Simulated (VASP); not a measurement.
A run of VASP 6.6.1:

File INCAR:

```
  ALGO = Normal
  EDIFF = 1E-6
  ENCUT = 600
  GGA = PS
  GGA_COMPAT = False
  ISIF = 2
  ISMEAR = 0
  LASPH = True
  LCHARG = True
  LELF = True
  LREAL = False
  LVHAR = True
  LWAVE = False
  NBANDS = 12
  NELM = 120
  PREC = Accurate
  SIGMA = 0.1
```

File KPOINTS:

```
k-points
0
Gamma
  20 20 20
```

The input POSCAR:

```
Cu
1.0
    0.0000000000      1.7816070662      1.7816070662
    1.7816070662      0.0000000000      1.7816070662
    1.7816070662      1.7816070662      0.0000000000
Cu
1
Direct
    0.0000000000      0.0000000000      0.0000000000
```

Potentials or basis: VASP PAW PBE potentials, release 64 (Cu).

Run with:

```console
$ cat potpaw_PBE.64/Cu/POTCAR > POTCAR
$ mpirun -np 1 vasp_std > vasp.out
```

Hardware: 1 thread of Intel Xeon 8481C (shared host).

Question: How long does it take, and how much memory?

Answer: Wall time 35 s on 1 thread of Intel Xeon 8481C, with other jobs on the host, peak memory 0.16 GiB. Counts: scf iterations 11, k points 256.
